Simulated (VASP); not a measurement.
# Pt (C2/m) in VASP: single point with LDA

Aim: the single point of Pt with LDA.

Program: VASP 6.6.1. These are calculated values, not measurements. Logs are shortened: lines on timing, memory, paths and dates and some standing lists are left out, and cuts for length are marked.

## Step 1: The cell of the first run

The typed cell holds 2 atoms: a = 2.681 Å, b = 2.709 Å, c = 4.729 Å, α = 89.97°, β = 90.00°, γ = 119.66°.

## Step 2: Single point, LDA

The input, INCAR:

```
PREC = Accurate
ENCUT = 570
EDIFF = 1E-6
ISMEAR = 0
SIGMA = 0.15
LREAL = False
LASPH = True
NELM = 120
ALGO = Normal
ISIF = 2
LWAVE = False
LCHARG = False
GGA = CA
NBANDS = 25
GGA_COMPAT = False
```

The input, KPOINTS:

```
Automatic mesh
0
Gamma
  12 12 8
```

The input, POSCAR:

```
Pt
1.0
    2.6809427368      0.0000179160     -0.0000406421
   -1.3404558527      2.3537342042      0.0007583195
   -0.0000702116      0.0014721707      4.7287498012
Pt
2
Direct
    0.7499997090      0.5000075395      0.7499989847
    0.2500002910      0.4999924605      0.2500010153
```

Potentials or basis: VASP PAW LDA potentials, release 64 (Pt_sv_GW).

Command:

```bash
$ cat potpaw_LDA.64/Pt_sv_GW/POTCAR > POTCAR
$ mpirun -np 1 vasp_std > vasp.out
```

OUTCAR:

```text
PREC = Accurate
   ENCUT = 570
   EDIFF = 1E-6
   ISMEAR = 0
   LREAL = False
   LASPH = True
   NELM = 120
   ISIF = 2
   GGA = CA

 ion  position               nearest neighbor table
   1  0.750  0.500  0.750-   2 2.72   2 2.72   2 2.72   2 2.72
   2  0.250  0.500  0.250-   1 2.72   1 2.72   1 2.72   1 2.72

  LATTYP: Found a triclinic cell.
 ALAT       =     2.7086688930
 B/A-ratio  =     0.9897639184
 C/A-ratio  =     1.7457837106
 COS(alpha) =     0.0000300054
 COS(beta)  =     0.0005578367
 COS(gamma) =     0.4948704281

  Lattice vectors:

 A1 = (  -1.3404558527,   2.3537342042,   0.0007583195)
 A2 = (  -2.6809427368,  -0.0000179160,   0.0000406421)
 A3 = (  -0.0000702116,   0.0014721707,   4.7287498012)

Analysis of symmetry for initial positions (statically):
=====================================================================
 Subroutine PRICEL returns:
 Original cell was already a primitive cell.

 Routine SETGRP: Setting up the symmetry group for a
 triclinic supercell.

 Subroutine GETGRP returns: Found  2 space group operations
 (whereof  2 operations were pure point group operations)
 out of a pool of  2 trial point group operations.

The static configuration has the point symmetry S_2 .

Analysis of symmetry for dynamics (positions and initial velocities):
=====================================================================
 Subroutine PRICEL returns:
 Original cell was already a primitive cell.

 Routine SETGRP: Setting up the symmetry group for a
 triclinic supercell.

 Subroutine GETGRP returns: Found  2 space group operations
 (whereof  2 operations were pure point group operations)
 out of a pool of  2 trial point group operations.

The dynamic configuration has the point symmetry S_2 .

 Subroutine INISYM returns: Found  2 space group operations
 (whereof  2 operations are pure point group operations),
 and found     1 'primitive' translations

----------------------------------------------------------------------------------------

                                     Primitive cell

  volume of cell :      29.8396

  direct lattice vectors                    reciprocal lattice vectors
     2.680942737  0.000017916 -0.000040642     0.373001698  0.212425156 -0.000060595
    -1.340455853  2.353734204  0.000758319    -0.000002841  0.424855232 -0.000132267
    -0.000070212  0.001472171  4.728749801     0.000003206 -0.000066306  0.211472406

  length of vectors
     2.680942737  2.708668893  4.728750031     0.429249015  0.424855253  0.211472416

  position of ions in fractional coordinates (direct lattice)
     0.749999709  0.500007539  0.749998985
     0.250000291  0.499992461  0.250001015

  ion indices of the primitive-cell ions
   primitive index   ion index
                 1           1
                 2           2

----------------------------------------------------------------------------------------

 KPOINTS: Automatic mesh

Automatic generation of k-mesh.
 Grid dimensions read from file:
 generate k-points for:   12   12    8

 Generating k-lattice:

  Cartesian coordinates                     Fractional coordinates (reciprocal lattice)
     0.031083475  0.017702096 -0.000005050     0.083333333  0.000000000  0.000000000
    -0.000000237  0.035404603 -0.000011022    -0.000000000  0.083333333  0.000000000
     0.000000401 -0.000008288  0.026434051     0.000000000 -0.000000000  0.125000000

  Length of vectors
     0.035770751  0.035404604  0.026434052

  Shift w.r.t. Gamma in fractional coordinates (k-lattice)
     0.000000000  0.000000000  0.000000000

 Subroutine IBZKPT returns following result:
 ===========================================

 Found    580 irreducible k-points:

 Following reciprocal coordinates:
            Coordinates               Weight
  0.000000  0.000000  0.000000      1.000000
  0.083333 -0.000000  0.000000      2.000000
  0.083333 -0.083333  0.000000      2.000000
  0.166667 -0.000000 -0.000000      2.000000
  0.166667 -0.166667  0.000000      2.000000
  0.250000 -0.000000  0.000000      2.000000
[... 16 lines left out ...]
  0.416667  0.083333  0.000000      2.000000
  0.416667  0.500000  0.000000      2.000000
 [... further k-points ...]
   k-points           NKPTS =    580   k-points in BZ     NKDIM =    580   number of bands    NBANDS=     25
   number of dos      NEDOS =    301   number of ions     NIONS =      2
   total plane-waves  NPLWV =  23040
   dimension x,y,z NGX =    24 NGY =   24 NGZ =   40
   dimension x,y,z NGXF=    48 NGYF=   48 NGZF=   80
   ions per type =               2
   NGX,Y,Z   is equivalent  to a cutoff of  14.88, 14.73, 14.06 a.u.
   NGXF,Y,Z  is equivalent  to a cutoff of  29.76, 29.46, 28.13 a.u.
 SYSTEM =  unknown system
   PREC   = accura    normal or accurate (medium, high low for compatibility)
   ISTART =      0    job   : 0-new  1-cont  2-samecut
   ICHARG =      2    charge: 1-file 2-atom 10-const
   ISPIN  =      1    spin polarized calculation?
   LNONCOLLINEAR =      F non collinear calculations
   LSORBIT =      F    spin-orbit coupling
   LASPH  =      T    aspherical Exc in radial PAW
   ENCUT  =  570.0 eV  41.89 Ry    6.47 a.u.   5.22  5.27  9.21*2*pi/ulx,y,z
   NELM   =    120;   NELMIN=  2; NELMDL= -5     # of ELM steps
   EDIFF  = 0.1E-05   stopping-criterion for ELM
   LREAL  =      F    real-space projection
   EDIFFG = 0.1E-04   stopping-criterion for IOM
   NSW    =      0    number of steps for IOM
   IBRION =     -1    ionic relax: 0-MD 1-quasi-New 2-CG
   NFREE  =      0    steps in history (QN), initial steepest desc. (CG)
   ISIF   =      2    stress and relaxation
   ISYM   =      2    0-nonsym 1-usesym 2-fastsym
   POTIM  = 0.5000    time-step for ionic-motion
   TEBEG  =    0.0;   TEEND  =   0.0 temperature during run
   PSTRESS=    0.0 pullay stress
   NELECT =      36.0000    total number of electrons
   NUPDOWN=      -1.0000    fix difference up-down
   EMIN   =  10.00;   EMAX   =-10.00  energy-range for DOS
   EFERMI =   0.00;   METHOD = LEGACY
   ISMEAR =     0;   SIGMA  =   0.15  broadening in eV -4-tet -1-fermi 0-gaus
   EFERMI_NEDOS =   21; number of points for ismear=-14 and -15
   IALGO  =     38    algorithm
   IMIX   =      4    mixing-type and parameters
     AMIX     =   0.40;   BMIX     =  1.00
     AMIX_MAG =   1.60;   BMIX_MAG =  1.00
  volume/ion in A,a.u.               =      14.92       100.68
  Fermi-wavevector in a.u.,A,eV,Ry     =   1.742789  3.293393 41.325137  3.037312
  Thomas-Fermi vector in A             =   2.814986
   LORBIT       =      0    0 simple, 1 ext, 2 COOP (PROOUT), +10 PAW based schemes
   GGA     = CA    functional components
   LHFCALC =     F    Hartree Fock is set to
   AEXX    =    0.0000 exact exchange contribution
   IVDW    =     0    specifies the selected vdW correction
   LEPSILON=     F    determine dielectric tensor
   LRPA    =     F    only Hartree local field effects (RPA)
 non-spin polarized calculation
 Gauss-broadening in eV      SIGMA  =   0.15
  energy-cutoff  :      570.00
  volume of cell :       29.84
 maximum number of plane-waves:       936
 NGX is ok and might be reduce to    24

 number of electron      36.0000000 magnetization

 Free energy of the ion-electron system (eV)
  ---------------------------------------------------
  ext. energy  EPLUGINS =         0.00000000
  ---------------------------------------------------
  free energy    TOTEN  =       -14.64588925 eV

  energy without entropy =      -14.62201793  energy(sigma->0) =      -14.63395359

 E-fermi :  10.6391     XC(G=0): -14.4288

 val. band max:       10.6363896223   @ k =  -0.0000   0.5000   0.1250
 cond. band min:      10.6484227473   @ k =   0.3333   0.4167   0.5000
 fundamental gap:      0.0120331251
 Fermi energy:        10.6390507103

 k-point     1 :       0.0000    0.0000    0.0000
  band No.  band energies     occupation
      1     -87.7140      2.00000
      2     -87.6827      2.00000
      3     -42.3003      2.00000
      4     -42.0363      2.00000
      5     -41.9331      2.00000
      6     -41.8428      2.00000
[... 17 lines left out ...]
     24      26.2082      0.00000
     25      30.7294      0.00000

 k-point     2 :       0.0833   -0.0000    0.0000
  band No.  band energies     occupation
      1     -87.7116      2.00000
      2     -87.6812      2.00000
      3     -42.2882      2.00000
      4     -42.0631      2.00000
      5     -41.9648      2.00000
      6     -41.8552      2.00000
[... 17 lines left out ...]
     24      26.6266      0.00000
     25      29.9308      0.00000

 k-point     3 :       0.0833   -0.0833    0.0000
  band No.  band energies     occupation
      1     -87.7116      2.00000
      2     -87.6812      2.00000
      3     -42.2882      2.00000
      4     -42.0631      2.00000
      5     -41.9648      2.00000
      6     -41.8553      2.00000
[... 17 lines left out ...]
     24      26.6266      0.00000
     25      29.9227      0.00000

 k-point     4 :       0.1667   -0.0000   -0.0000
  band No.  band energies     occupation
      1     -87.7042      2.00000
      2     -87.6766      2.00000
      3     -42.2531      2.00000
      4     -42.1397      2.00000
      5     -42.0560      2.00000
      6     -41.8828      2.00000
[... 17 lines left out ...]
     24      27.9367      0.00000
     25      28.6916      0.00000
[... 477 lines left out ...]
 k-point    22 :       0.3333   -0.4167    0.0000
  band No.  band energies     occupation
      1     -87.6770      2.00000
      2     -87.6622      2.00000
      3     -42.3841      2.00000
      4     -42.3444      2.00000
      5     -42.1203      2.00000
      6     -41.9927      2.00000
[... 17 lines left out ...]
     24      25.0710      0.00000
     25      25.7396      0.00000

 k-point    23 :       0.4167    0.0833    0.0000
  band No.  band energies     occupation
      1     -87.6687      2.00000
      2     -87.6615      2.00000
      3     -42.4421      2.00000
      4     -42.4203      2.00000
      5     -42.0541      2.00000
      6     -42.0024      2.00000
[... 17 lines left out ...]
     24      23.3067      0.00000
     25      24.1876      0.00000

 k-point    24 :       0.4167    0.5000    0.0000
  band No.  band energies     occupation
      1     -87.6687      2.00000
      2     -87.6615      2.00000
      3     -42.4421      2.00000
      4     -42.4203      2.00000
      5     -42.0541      2.00000
      6     -42.0024      2.00000
[... 17 lines left out ...]
     24      23.3068      0.00000
     25      24.1873      0.00000

 [... further k-points ...]

------------------------ aborting loop because EDIFF is reached ----------------------------------------

  FORCE on cell =-STRESS in cart. coord.  units (eV):
  Direction    XX          YY          ZZ          XY          YZ          ZX
  --------------------------------------------------------------------------------------
  -------------------------------------------------------------------------------------
  Total        0.0351917     -0.1023764     -0.1177158     -0.0002987      0.0000686      0.0006386
  in kB        1.8895474     -5.4968985     -6.3205156     -0.0160367      0.0036821      0.0342895
  external PRESSURE =      -3.3092889 kB  Pullay stress =       0.0000000 kB

 VOLUME and BASIS-vectors are now :
 -----------------------------------------------------------------------------
  energy-cutoff  :      570.00
  volume of cell :       29.84
      direct lattice vectors                 reciprocal lattice vectors
     2.680942737  0.000017916 -0.000040642     0.373001698  0.212425156 -0.000060595
    -1.340455853  2.353734204  0.000758319    -0.000002841  0.424855232 -0.000132267
    -0.000070212  0.001472171  4.728749801     0.000003206 -0.000066306  0.211472406

 POSITION                                       TOTAL-FORCE (eV/Angst)
 -----------------------------------------------------------------------------------
      1.34042      1.17800      3.54691         0.000074     -0.000031      0.000129
      0.00000      1.17722      1.18256        -0.000074      0.000031     -0.000129
 -----------------------------------------------------------------------------------
    total drift:                               -0.000000      0.000000     -0.000000

  FREE ENERGIE OF THE ION-ELECTRON SYSTEM (eV)
  ---------------------------------------------------
  free  energy   TOTEN  =       -14.6458892537 eV

  energy  without entropy=      -14.6220179307  energy(sigma->0) =      -14.63395359
```

It took 6.7 min on 1 thread of AMD EPYC 7R43 (Zen 3), shared host; peak memory 0.44 GiB.

Results:

| Quantity | Value |
| --- | --- |
| Free energy | -14.6459 eV |
| Pressure | -0.3 GPa |
| Band gap on the k mesh | zero (bands 18 and 19 overlap by 2.00 eV) |

Caveat: spin-orbit coupling is left out, which moves the levels of the heavy elements.
